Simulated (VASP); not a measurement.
# AgC18 in VASP: a series of runs

The runs below take AgC18 through single point, with PBEsol.

All numbers are computed with VASP 6.6.1; they aren't measurements. Logs are shortened: lines on timing, memory, paths and dates and some standing lists are left out, and cuts for length are marked.

## 1. The cell of the first run

The cell holds a slab with vacuum, 19 atoms: a = 7.398 Å, b = 7.398 Å, c = 12.000 Å, α = 90.00°, β = 90.00°, γ = 120.00°.

## 2. Single point, PBEsol, collinear spin

INCAR

```
  PREC = Accurate
  ENCUT = 520
  EDIFF = 1E-6
  ISMEAR = -1
  SIGMA = 0.02
  LREAL = Auto
  LASPH = T
  NELM = 150
  ALGO = Normal
  ISIF = 2
  LWAVE = F
  LCHARG = F
  ISPIN = 2
  MAGMOM = 0 0 0 0 0 0 0 0 0 0 0 0 0 0 0 0 0 0 0.07
  LORBIT = 11
  LMAXMIX = 4
  GGA = PS
  NBANDS = 60
```

KPOINTS

```
Automatic mesh
0
Gamma
  2 2 1
```

POSCAR

```
AgC18
1.0
    7.3980000000      0.0000000000      0.0000000000
   -3.6990000000      6.4068560000      0.0000000000
    0.0000000000      0.0000000000     12.0000000000
C Ag
18 1
Direct
   -0.0042532555     -0.0075348970      0.0808205833
    0.2178581853      0.1034882008      0.0806617500
   -0.0043847973      0.3258573316      0.0799198333
    0.2173480814      0.4363374173      0.0808090833
   -0.0044342729      0.6587897402      0.0799283333
    0.2173997393      0.7700541420      0.0808180833
    0.3289890723     -0.0074890086      0.0808254167
    0.5510664201      0.1038332998      0.0807614167
    0.3289328017      0.3255417322      0.0807951667
    0.5511125645      0.4362640584      0.0808193333
    0.3271440665      0.6581491764      0.0837998333
    0.5511388253      0.7701343686      0.0899854167
    0.6632090856     -0.0058713665      0.0837655000
    0.8848892742      0.1037817925      0.0807500000
    0.6624684301      0.3258092581      0.0799370833
    0.8845323669      0.4368284538      0.0803308333
    0.6632636800      0.6581691550      0.0838895833
    0.8848589396      0.7700998743      0.0808295000
    0.5524505643      0.7693388145      0.2855527500
```

Potentials or basis: VASP PAW PBE potentials, release 64 (C, Ag).

Command:

```sh
cat potpaw_PBE.64/C/POTCAR potpaw_PBE.64/Ag/POTCAR > POTCAR
mpirun -np 1 vasp_std > vasp.out
```

OUTCAR:

```text
PREC = Accurate
   ENCUT = 520
   EDIFF = 1E-6
   ISMEAR = -1
   LREAL = Auto
   LASPH = T
   NELM = 150
   ISIF = 2
   ISPIN = 2
   LORBIT = 11
   GGA = PS

 ion  position               nearest neighbor table
   1  0.996  0.992  0.081-   2 1.42  14 1.42  18 1.42
   2  0.218  0.103  0.081-   9 1.42   7 1.42   1 1.42
   3  0.996  0.326  0.080-   4 1.42  16 1.42  14 1.42
   4  0.217  0.436  0.081-   3 1.42  11 1.42   9 1.42
   5  0.996  0.659  0.080-   6 1.42  16 1.42  18 1.42
   6  0.217  0.770  0.081-  11 1.42   5 1.42   7 1.43
   7  0.329  0.993  0.081-   8 1.42   2 1.42   6 1.43
   8  0.551  0.104  0.081-  13 1.42  15 1.42   7 1.42
   9  0.329  0.326  0.081-   2 1.42  10 1.42   4 1.42
  10  0.551  0.436  0.081-  15 1.42  17 1.42   9 1.42
  11  0.327  0.658  0.084-   6 1.42   4 1.42  12 1.44  19 2.82
  12  0.551  0.770  0.090-  11 1.44  13 1.44  17 1.44  19 2.35
  13  0.663  0.994  0.084-  14 1.42   8 1.42  12 1.44  19 2.82
  14  0.885  0.104  0.081-  13 1.42   3 1.42   1 1.42
  15  0.662  0.326  0.080-  10 1.42   8 1.42  16 1.42
  16  0.885  0.437  0.080-   5 1.42   3 1.42  15 1.42
  17  0.663  0.658  0.084-  18 1.42  10 1.42  12 1.44  19 2.81
  18  0.885  0.770  0.081-  17 1.42   5 1.42   1 1.42
  19  0.552  0.769  0.286-  12 2.35  17 2.81  13 2.82  11 2.82

  LATTYP: Found a hexagonal cell.
 ALAT       =     7.3980000000
 C/A-ratio  =     1.6220600162

  Lattice vectors:

 A1 = (   7.3980000000,   0.0000000000,   0.0000000000)
 A2 = (  -3.6990000000,   6.4068560000,   0.0000000000)
 A3 = (   0.0000000000,   0.0000000000,  12.0000000000)

Analysis of symmetry for initial positions (statically):
=====================================================================
 Subroutine PRICEL returns:
 Original cell was already a primitive cell.

 Routine SETGRP: Setting up the symmetry group for a
 hexagonal supercell.

 Subroutine GETGRP returns: Found  1 space group operations
 (whereof  1 operations were pure point group operations)
 out of a pool of 24 trial point group operations.

The static configuration has the point symmetry C_1 .

Analysis of symmetry for dynamics (positions and initial velocities):
=====================================================================
 Subroutine PRICEL returns:
 Original cell was already a primitive cell.

 Routine SETGRP: Setting up the symmetry group for a
 hexagonal supercell.

 Subroutine GETGRP returns: Found  1 space group operations
 (whereof  1 operations were pure point group operations)
 out of a pool of 24 trial point group operations.

The dynamic configuration has the point symmetry C_1 .

Analysis of structural, dynamic, and magnetic symmetry:
=====================================================================
 Subroutine PRICEL returns:
 Original cell was already a primitive cell.

 Routine SETGRP: Setting up the symmetry group for a
 hexagonal supercell.

 Subroutine GETGRP returns: Found  1 space group operations
 (whereof  1 operations were pure point group operations)
 out of a pool of 24 trial point group operations.

The overall configuration has the point symmetry C_1 .

 Subroutine INISYM returns: Found  1 space group operations
 (whereof  1 operations are pure point group operations),
 and found     1 'primitive' translations

----------------------------------------------------------------------------------------

                                     Primitive cell

  volume of cell :     568.7750

  direct lattice vectors                    reciprocal lattice vectors
     7.398000000  0.000000000  0.000000000     0.135171668  0.078041398  0.000000000
    -3.699000000  6.406856000  0.000000000     0.000000000  0.156082796  0.000000000
     0.000000000  0.000000000 12.000000000     0.000000000  0.000000000  0.083333333

  length of vectors
     7.398000000  7.398000054 12.000000000     0.156082797  0.156082796  0.083333333

  position of ions in fractional coordinates (direct lattice)
     0.995746745  0.992465103  0.080820583
     0.217858185  0.103488201  0.080661750
     0.995615203  0.325857332  0.079919833
     0.217348081  0.436337417  0.080809083
     0.995565727  0.658789740  0.079928333
     0.217399739  0.770054142  0.080818083
[... 11 lines left out ...]
     0.884858940  0.770099874  0.080829500
     0.552450564  0.769338815  0.285552750

  ion indices of the primitive-cell ions
   primitive index   ion index
                 1           1
                 2           2
                 3           3
                 4           4
                 5           5
                 6           6
[... 11 lines left out ...]
                18          18
                19          19

----------------------------------------------------------------------------------------

 KPOINTS: Automatic mesh

Automatic generation of k-mesh.
 Grid dimensions read from file:
 generate k-points for:    2    2    1

 Generating k-lattice:

  Cartesian coordinates                     Fractional coordinates (reciprocal lattice)
     0.067585834  0.039020699  0.000000000     0.500000000  0.000000000  0.000000000
     0.000000000  0.078041398  0.000000000     0.000000000  0.500000000  0.000000000
     0.000000000  0.000000000  0.083333333     0.000000000  0.000000000  1.000000000

  Length of vectors
     0.078041399  0.078041398  0.083333333

  Shift w.r.t. Gamma in fractional coordinates (k-lattice)
     0.000000000  0.000000000  0.000000000

 Subroutine IBZKPT returns following result:
 ===========================================

 Found      4 irreducible k-points:

 Following reciprocal coordinates:
            Coordinates               Weight
  0.000000  0.000000  0.000000      1.000000
  0.500000  0.000000  0.000000      1.000000
  0.000000  0.500000  0.000000      1.000000
  0.500000  0.500000  0.000000      1.000000
   k-points           NKPTS =      4   k-points in BZ     NKDIM =      4   number of bands    NBANDS=     60
   number of dos      NEDOS =    301   number of ions     NIONS =     19
   total plane-waves  NPLWV = 282240
   dimension x,y,z NGX =    56 NGY =   56 NGZ =   90
   dimension x,y,z NGXF=   112 NGYF=  112 NGZF=  180
   ions per type =              18   1
   NGX,Y,Z   is equivalent  to a cutoff of  12.58, 12.58, 12.47 a.u.
   NGXF,Y,Z  is equivalent  to a cutoff of  25.17, 25.17, 24.94 a.u.
 SYSTEM =  unknown system
   PREC   = accura    normal or accurate (medium, high low for compatibility)
   ISTART =      0    job   : 0-new  1-cont  2-samecut
   ICHARG =      2    charge: 1-file 2-atom 10-const
   ISPIN  =      2    spin polarized calculation?
   LNONCOLLINEAR =      F non collinear calculations
   LSORBIT =      F    spin-orbit coupling
   LASPH  =      T    aspherical Exc in radial PAW
   ENCUT  =  520.0 eV  38.22 Ry    6.18 a.u.  13.76 13.76 22.31*2*pi/ulx,y,z
   NELM   =    150;   NELMIN=  2; NELMDL= -5     # of ELM steps
   EDIFF  = 0.1E-05   stopping-criterion for ELM
   LREAL  =      T    real-space projection
   EDIFFG = 0.1E-04   stopping-criterion for IOM
   NSW    =      0    number of steps for IOM
   IBRION =     -1    ionic relax: 0-MD 1-quasi-New 2-CG
   NFREE  =      0    steps in history (QN), initial steepest desc. (CG)
   ISIF   =      2    stress and relaxation
   ISYM   =      2    0-nonsym 1-usesym 2-fastsym
   POTIM  = 0.5000    time-step for ionic-motion
   TEBEG  =    0.0;   TEEND  =   0.0 temperature during run
   PSTRESS=    0.0 pullay stress
   NELECT =      83.0000    total number of electrons
   NUPDOWN=      -1.0000    fix difference up-down
   EMIN   =  10.00;   EMAX   =-10.00  energy-range for DOS
   EFERMI =   0.00;   METHOD = LEGACY
   ISMEAR =    -1;   SIGMA  =   0.02  broadening in eV -4-tet -1-fermi 0-gaus
   EFERMI_NEDOS =   21; number of points for ismear=-14 and -15
   IALGO  =     38    algorithm
   IMIX   =      4    mixing-type and parameters
     AMIX     =   0.40;   BMIX     =  1.00
     AMIX_MAG =   1.60;   BMIX_MAG =  1.00
  volume/ion in A,a.u.               =      29.94       202.01
  Fermi-wavevector in a.u.,A,eV,Ry     =   0.861894  1.628744 10.107249  0.742862
  Thomas-Fermi vector in A             =   1.979616
   LORBIT       =     11    0 simple, 1 ext, 2 COOP (PROOUT), +10 PAW based schemes
   GGA     = PS    functional components
   LHFCALC =     F    Hartree Fock is set to
   AEXX    =    0.0000 exact exchange contribution
   IVDW    =     0    specifies the selected vdW correction
   LEPSILON=     F    determine dielectric tensor
   LRPA    =     F    only Hartree local field effects (RPA)
 spin polarized calculation
  energy-cutoff  :      520.00
  volume of cell :      568.78
 maximum number of plane-waves:     15363
 NGX is ok and might be reduce to    56

 number of electron      82.9999999 magnetization       0.0002540

 number of electron      82.9999999 magnetization      -0.0002319

 Free energy of the ion-electron system (eV)
  ---------------------------------------------------
  ext. energy  EPLUGINS =         0.00000000
  ---------------------------------------------------
  free energy    TOTEN  =      -173.48929905 eV

  energy without entropy =     -173.45549440  energy(sigma->0) =     -173.47239672

 E-fermi :  -1.1828     XC(G=0):  -4.2480

 val. band max:       -1.1921516050   @ k =   0.0000   0.0000   0.0000
 cond. band min:      -1.1624936663   @ k =   0.5000   0.5000   0.0000
 fundamental gap:      0.0296579387
 Fermi energy:        -1.1828098678

 spin component 1

 k-point     1 :       0.0000    0.0000    0.0000
  band No.  band energies     occupation
      1     -20.7072      1.00000
      2     -18.2647      1.00000
      3     -18.1322      1.00000
      4     -18.1292      1.00000
      5     -18.0548      1.00000
      6     -18.0517      1.00000
[... 45 lines left out ...]
     52       3.7027      0.00000
     53       3.7999      0.00000
[... 166 lines left out ...]
     52       3.5772      0.00000
     53       4.0621      0.00000
 Fermi energy:        -1.1828098678

 spin component 2

 k-point     1 :       0.0000    0.0000    0.0000
  band No.  band energies     occupation
      1     -20.7072      1.00000
      2     -18.2647      1.00000
      3     -18.1322      1.00000
      4     -18.1292      1.00000
      5     -18.0548      1.00000
      6     -18.0517      1.00000
[... 45 lines left out ...]
     52       3.7027      0.00000
     53       3.7999      0.00000
[... 166 lines left out ...]
     52       3.5765      0.00000
     53       4.0619      0.00000
 [bands above 53 left out]

------------------------ aborting loop because EDIFF is reached ----------------------------------------

  FORCE on cell =-STRESS in cart. coord.  units (eV):
  Direction    XX          YY          ZZ          XY          YZ          ZX
  --------------------------------------------------------------------------------------
  -------------------------------------------------------------------------------------
  Total       -0.2330587      0.3923962     -0.4978772     -0.2130827      0.0094672     -0.0127252
  in kB       -0.6565009      1.1053373     -1.4024657     -0.6002309      0.0266680     -0.0358455
  external PRESSURE =      -0.3178764 kB  Pullay stress =       0.0000000 kB

 VOLUME and BASIS-vectors are now :
 -----------------------------------------------------------------------------
  energy-cutoff  :      520.00
  volume of cell :      568.78
      direct lattice vectors                 reciprocal lattice vectors
     7.398000000  0.000000000  0.000000000     0.135171668  0.078041398  0.000000000
    -3.699000000  6.406856000  0.000000000     0.000000000  0.156082796  0.000000000
     0.000000000  0.000000000 12.000000000     0.000000000  0.000000000  0.083333333

 POSITION                                       TOTAL-FORCE (eV/Angst)
 -----------------------------------------------------------------------------------
      3.69541      6.35858      0.96985        -0.037840      0.002529     -0.011174
      1.22891      0.66303      0.96794        -0.007687      0.005283      0.008160
      6.16021      2.08772      0.95904         0.044664      0.024768     -0.006193
     -0.00607      2.79555      0.96971        -0.031974     -0.048147     -0.006244
      4.92833      4.22077      0.95914         0.017363      0.027151      0.002099
     -1.24011      4.93363      0.96982        -0.014694     -0.022183     -0.001597
[... 11 lines left out ...]
      3.69759      4.93392      0.96995        -0.020859     -0.011652     -0.001860
      1.24124      4.92904      3.42663        -0.001396      0.000402     -0.138506
 -----------------------------------------------------------------------------------
    total drift:                               -0.006968     -0.000859      0.056742

  FREE ENERGIE OF THE ION-ELECTRON SYSTEM (eV)
  ---------------------------------------------------
  free  energy   TOTEN  =      -173.4892990497 eV

  energy  without entropy=     -173.4554943989  energy(sigma->0) =     -173.47239672

 total charge

# of ion       s       p       d       tot
------------------------------------------
    1        0.856   1.787   0.000   2.643
    2        0.858   1.783   0.000   2.641
    3        0.857   1.791   0.000   2.648
    4        0.857   1.787   0.000   2.645
    5        0.857   1.791   0.000   2.648
    6        0.857   1.787   0.000   2.645
[... 11 lines left out ...]
   18        0.857   1.787   0.000   2.644
   19        0.338   0.065   9.321   9.724
--------------------------------------------------
tot         15.764  32.193   9.321  57.277

 magnetization (x)

# of ion       s       p       d       tot
------------------------------------------
    1        0.000   0.000   0.000   0.000
    2        0.000   0.000   0.000   0.000
    3       -0.000  -0.000   0.000  -0.000
    4       -0.000  -0.000   0.000  -0.000
    5        0.000   0.000   0.000   0.000
    6       -0.000  -0.000   0.000  -0.000
[... 11 lines left out ...]
   18       -0.000  -0.000   0.000  -0.000
   19       -0.000  -0.000  -0.000  -0.000
--------------------------------------------------
tot         -0.000  -0.000  -0.000  -0.000
```

It took 24 min on 1 thread of Intel Xeon 8259CL, shared host; peak memory 0.89 GiB.

Results:

```
Free energy                                           : -173.4893 eV
Largest force                                         : 0.139 eV/Å
Net moment                                            : 0.00 μB per cell
Valence electrons inside the program's atomic spheres : C 2.64, 2.65, 2.61 (each value once); Ag 9.72
```

Forces in eV/Å, atoms in the order of the input:
```
C   -0.038  0.003 -0.011
C   -0.008  0.005  0.008
C    0.045  0.025 -0.006
C   -0.032 -0.048 -0.006
C    0.017  0.027  0.002
C   -0.015 -0.022 -0.002
C    0.055  0.011 -0.010
C   -0.047 -0.011  0.004
C    0.011  0.028 -0.009
C    0.007 -0.052 -0.004
C   -0.077 -0.013  0.040
C    0.002  0.013  0.059
C    0.019  0.062  0.032
C    0.023 -0.026 -0.001
C   -0.026  0.011  0.001
C   -0.003 -0.008  0.007
C    0.088  0.007  0.036
C   -0.021 -0.012 -0.002
Ag  -0.001  0.000 -0.139
```

Caveat: the k points lie up to 0.49 Å⁻¹ apart; there is no dipole correction, which matters where the two faces differ; the PAW data sets were made with another functional, which shifts forces and pressure a little.

## 3. Single point, PBEsol, collinear spin

INCAR

```
PREC = Accurate
ENCUT = 520
EDIFF = 1E-6
ISMEAR = -1
SIGMA = 0.02
LREAL = Auto
LASPH = T
NELM = 150
ALGO = Normal
ISIF = 2
LWAVE = F
LCHARG = F
ISPIN = 2
MAGMOM = 0 0 0 0 0 0 0 0 0 0 0 0 0 0 0 0 0 0 0.07
LORBIT = 11
LMAXMIX = 4
GGA = PS
NBANDS = 60
```

KPOINTS is that of step 2.

POSCAR

```
AgC18
1.0
    7.3980000000      0.0000000000      0.0000000000
   -3.6990000000      6.4068560000      0.0000000000
    0.0000000000      0.0000000000     12.0000000000
C Ag
18 1
Direct
   -0.0044004796     -0.0077914971      0.0807951667
    0.2177792832      0.1029308291      0.0808193333
   -0.0061892929      0.3248157911      0.0837998333
    0.2178054659      0.4368009832      0.0899854167
   -0.0043442870      0.6591776060      0.0808254167
    0.2177331388      0.7705000705      0.0807614167
    0.3291350707     -0.0075241273      0.0799370833
    0.5511990856      0.1034952245      0.0803308333
    0.3299303206      0.3248357697      0.0838895833
    0.5515256583      0.4367666450      0.0808295000
    0.3298757262      0.6607952481      0.0837655000
    0.5515559148      0.7704484071      0.0807500000
    0.6622818433     -0.0074760538      0.0799198333
    0.8840147221      0.1030040319      0.0808090833
    0.6622323678      0.3254563549      0.0799283333
    0.8840663799      0.4367207566      0.0808180833
    0.6624133852      0.6591317176      0.0808205833
    0.8845248259      0.7701548154      0.0806617500
    0.2191172050      0.4360054292      0.2855527500
```

Potentials or basis: VASP PAW PBE potentials, release 64 (C, Ag).

Command:

```sh
cat potpaw_PBE.64/C/POTCAR potpaw_PBE.64/Ag/POTCAR > POTCAR
mpirun -np 1 vasp_std > vasp.out
```

It took 9.6 min on 1 thread of Intel Xeon 6975P-C (Granite Rapids), shared host; peak memory 0.88 GiB.

Results (log left out):

- Free energy: -173.4893 eV
- Largest force: 0.132 eV/Å
- Net moment: 0.00 μB per cell
- Valence electrons inside the program's atomic spheres: C 2.64, 2.65, 2.61 (each value once); Ag 9.73

Forces in eV/Å, atoms in the order of the input:
```
C    0.018  0.036 -0.009
C   -0.002 -0.049 -0.004
C   -0.077 -0.019  0.041
C    0.007  0.010  0.051
C    0.050  0.014 -0.011
C   -0.047 -0.015  0.003
C   -0.025  0.012  0.000
C   -0.002 -0.012  0.009
C    0.088  0.002  0.035
C   -0.019 -0.004 -0.003
C    0.019  0.062  0.035
C    0.015 -0.031 -0.001
C    0.037  0.028 -0.002
C   -0.030 -0.037 -0.009
C    0.017  0.028  0.001
C   -0.010 -0.020 -0.004
C   -0.041 -0.004 -0.011
C    0.002  0.000  0.011
Ag  -0.002  0.000 -0.132
```

Levels at points of the mesh, in eV from the Fermi level:
Spin up:
```
           k point  band 39  band 40  band 41  band 42  band 43  band 44
(0.00, 0.00, 0.00)    -3.00    -0.40    -0.03    -0.03    -0.01     0.19
(0.50, 0.00, 0.00)    -2.64    -2.63    -2.35     0.02     1.53     2.30
(0.00, 0.50, 0.00)    -2.64    -2.63    -2.36     0.02     1.54     2.30
(0.50, 0.50, 0.00)    -2.64    -2.63    -2.35     0.02     1.54     2.30
```
Spin down:
| k point | band 39 | band 40 | band 41 | band 42 | band 43 | band 44 |
| --- | --- | --- | --- | --- | --- | --- |
| (0.00, 0.00, 0.00) | -3.00 | -0.40 | -0.03 | -0.03 | -0.01 | 0.19 |
| (0.50, 0.00, 0.00) | -2.64 | -2.63 | -2.35 | 0.02 | 1.53 | 2.30 |
| (0.00, 0.50, 0.00) | -2.64 | -2.63 | -2.36 | 0.02 | 1.54 | 2.30 |
| (0.50, 0.50, 0.00) | -2.64 | -2.63 | -2.35 | 0.02 | 1.54 | 2.30 |

Caveat: the k points lie up to 0.49 Å⁻¹ apart; there is no dipole correction, which matters where the two faces differ; the PAW data sets were made with another functional, which shifts forces and pressure a little.
